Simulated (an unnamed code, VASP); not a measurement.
Given: the input of a run of the unnamed code on AlCu3.

Contents of input.yaml:

```yaml
crystal:
  lattice:
    - [3.6129640105, 0.0, 0.0]
    - [0.0, 3.6129640105, 0.0]
    - [0.0, 0.0, 3.6129640105]
  atoms:
    - { symbol: Cu, position: [0.0, 0.5, 0.5] }
    - { symbol: Cu, position: [0.5, 0.0, 0.5] }
    - { symbol: Cu, position: [0.5, 0.5, 0.0] }
    - { symbol: Al, position: [0.0, 0.0, 0.0] }
kpoints:
  mp_grid: { grid: [7, 7, 7] }
scf:
  occupations: { method: fermi_dirac, width: 0.05 }
hamiltonian:
  xc: pbesol
  pseudopotentials: { kind: all_electron, lapw: { basis_error: 0.001 } }
output:
  forces: true
  stress: true
  eigenvalues: true
```

Potentials or basis: all-electron LAPW, scalar-relativistic.

Launch:

```sh
$ dft run input.yaml --threads 2 --pin off --max-ram 8192MiB --backend cpu --events-out ev --progress --plain --runs-dir out
```

Set up the same calculation for VASP 6.6.1. Potentials there: VASP PAW PBE potentials, release 64 (Cu, Al).

As run (the cutoff follows the program's own potentials):

INCAR

```
SYSTEM = AlCu3
ALGO = Normal
EDIFF = 1E-6
ENCUT = 520
GGA = PS
ISIF = 2
ISMEAR = -1
LASPH = .True.
LCHARG = .True.
LELF = .True.
LREAL = .False.
LVHAR = .True.
LWAVE = .False.
NBANDS = 26
NELM = 60
PREC = Accurate
SIGMA = 0.05
```

Contents of KPOINTS:

```
k-points
0
Gamma
  7 7 7
  0 0 0
```

POSCAR

```
AlCu3
1.0
    3.6129640105      0.0000000000      0.0000000000
    0.0000000000      3.6129640105      0.0000000000
    0.0000000000      0.0000000000      3.6129640105
Cu Al
3 1
Direct
    0.0000000000      0.5000000000      0.5000000000
    0.5000000000      0.0000000000      0.5000000000
    0.5000000000      0.5000000000      0.0000000000
    0.0000000000      0.0000000000      0.0000000000
```

Potentials or basis: VASP PAW PBE potentials, release 64 (Cu, Al).

Launch:

```sh
$ cat potpaw_PBE.64/Cu/POTCAR potpaw_PBE.64/Al/POTCAR > POTCAR
$ mpirun -np 1 vasp_std > vasp.out
```

Both were run:

|  | VASP | unnamed code | unnamed code less VASP |
| --- | --- | --- | --- |
| gap on the k mesh at the Fermi level (eV) | none | none | - |
| pressure (GPa) | 2.9 | 2.4 | -0.53 |

VASP's potentials were made for PBE, not for PBEsol. A gap of «none» marks a metal or a gap that the smearing closes. The unnamed code ran all-electron here, and VASP with PAW potentials.

How long it took:

|  | unnamed code | VASP |
| --- | --- | --- |
| wall time | 8.3 s | not given |
| run on | 2 threads | 1 core |
| processor | Arm Neoverse V2 | Intel Xeon 8259CL |
| launch command | `dft run input.yaml --threads 2 --pin off --max-ram 8192MiB --backend cpu --events-out ev --progress --plain --runs-dir out` | `mpirun -np 1 vasp_std > vasp.out` |

Each time is that of a single run on a host shared with other jobs, which can slow it. A run may also have computed things that aren't shown. The unnamed code was a development build. These times show the scale of the cost.
